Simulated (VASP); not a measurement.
CdSb2C, 4 atoms in the cell. Symmetry: P3m1, No. 156, trigonal system. The conventional cell has a = 3.884 Å, b = 3.884 Å, c = 7.383 Å, α = 90.00°, β = 90.00°, γ = 120.00°. Cd (site symmetry 3m) has 4 Sb at 2.79 to 2.82 Å within 3.7 Å. C (site symmetry 3m) has 4 Sb at 2.18 to 2.35 Å within 2.9 Å. Sb (site symmetry 3m) has 3 C at 2.35 Å and 1 Cd at 2.79 Å within 3.1 Å. Within 2.9 Å of Sb (site symmetry 3m) lie 1 C at 2.18 Å and 3 Cd at 2.82 Å. 

- Program: VASP 6.6.1
- Task: single point
- Functional: r2SCAN
- Potentials or basis: VASP PAW PBE potentials, release 64 (Cd, C, Sb)
- Cutoff: 520 eV
- k mesh: 12 × 12 × 4
- Occupations: fermi-dirac, width 0.02 eV
- Spin: no spin polarisation
- Dipole correction: no
- Further INCAR settings: ALGO = Normal; EDIFF = 1e-07; NBANDS = 21

Potentials or basis: VASP PAW PBE potentials, release 64 (Cd, C, Sb).

Launch:

```sh
$ cat potpaw_PBE.64/Cd/POTCAR potpaw_PBE.64/C/POTCAR potpaw_PBE.64/Sb/POTCAR > POTCAR
$ cp INCAR.step1 INCAR
$ mpirun -np 1 vasp_std > vasp.out
$ cp INCAR.step2 INCAR
$ mpirun -np 1 vasp_std > vasp.out
```

Hardware: 1 thread of Intel(R) Xeon(R) 6975P-C (Granite Rapids), on a shared host.

Task: Estimate the wall time of this run.

Result: Run time: 3.9 min on 1 thread of Intel(R) Xeon(R) 6975P-C (Granite Rapids) (shared host), peak memory 0.32 GiB. Counts: k points 69.
